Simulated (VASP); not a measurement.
A run of VASP 6.6.1:

Contents of POSCAR:

```
CdS
1.0
    4.2308679673      0.0000000000      0.0000000000
   -2.1154339836      3.6640391397      0.0000000000
    0.0000000000      0.0000000000     28.0000000000
Cd S
1 1
Direct
    0.3333333333      0.6666666667      0.5001013074
    0.6666666667      0.3333333333      0.4998986926
```

The input INCAR.step1:

```
ALGO = Normal
DIPOL = 0.5 0.5 0.500
EDIFF = 1E-5
ENCUT = 440
GGA = PE
GGA_COMPAT = False
IDIPOL = 3
ISMEAR = 0
LASPH = True
LCHARG = False
LDIPOL = True
LREAL = False
LWAVE = True
NBANDS = 16
NELM = 120
NELMDL = -8
PREC = Accurate
SIGMA = 0.02
```

INCAR.step2

```
ALGO = Normal
DIPOL = 0.5 0.5 0.500
EDIFF = 1E-6
ENCUT = 440
GGA_COMPAT = False
IDIPOL = 3
ISIF = 2
ISMEAR = 0
ISTART = 1
LASPH = True
LCHARG = False
LDIPOL = True
LMIXTAU = True
LREAL = False
LWAVE = False
METAGGA = R2SCAN
NBANDS = 16
NELM = 120
PREC = Accurate
SIGMA = 0.02
```

KPOINTS

```
k-points
0
Gamma
  9 9 1
```

Potentials or basis: VASP PAW PBE potentials, release 64 (Cd, S).

The run is started by

```bash
$ cat potpaw_PBE.64/Cd/POTCAR potpaw_PBE.64/S/POTCAR > POTCAR
$ cp INCAR.step1 INCAR
$ mpirun -np 1 vasp_std > vasp.out
$ cp INCAR.step2 INCAR
$ mpirun -np 1 vasp_std > vasp.out
```

Hardware: 1 thread of Intel(R) Xeon(R) Processor (Emerald Rapids) (shared host).

Estimate the wall time of this run.

Run time: 7.5 min on 1 thread of Intel(R) Xeon(R) Processor (Emerald Rapids), on a shared host, peak memory 0.48 GiB. Counts: k points 12.
